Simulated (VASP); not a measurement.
A run of VASP 6.6.1 is set up as follows.

File INCAR:

```
PREC = Accurate
ENCUT = 520
EDIFF = 1E-6
ISMEAR = -1
SIGMA = 0.05
LREAL = F
LASPH = T
NELM = 100
ALGO = Normal
ISIF = 2
LWAVE = F
LCHARG = F
GGA = PE
NBANDS = 13
```

File KPOINTS:

```
Automatic mesh
0
Gamma
  12 12 7
```

POSCAR

```
BaH2
1.0
    4.2654327847      0.0000000000      0.0000000000
   -2.1327163924      3.6939731497      0.0000000000
    0.0000000000      0.0000000000      4.4541698766
Ba H
1 2
Direct
    0.0000000000      0.0000000000      0.0000000000
    0.3333333333      0.6666666667      0.2260621856
    0.6666666667      0.3333333333      0.7739378144
```

Potentials or basis: VASP PAW PBE potentials, release 64 (Ba_sv, H).

Launch:

```console
$ cat potpaw_PBE.64/Ba_sv/POTCAR potpaw_PBE.64/H/POTCAR > POTCAR
$ mpirun -np 1 vasp_std > vasp.out
```

(1) Estimate the band gap on the k mesh.

(2) Estimate the largest force.

Answers

(1) 1.48 eV (least direct gap 1.57 eV).

(2) 0.034 eV/Å.

Caveat: spin-orbit coupling is left out, which moves the levels of the heavy elements.

The PBE single point behind this (3 atoms in its input) took 28 s on one MPI rank of Intel Xeon 6975P-C (Granite Rapids). The host was shared with other jobs.
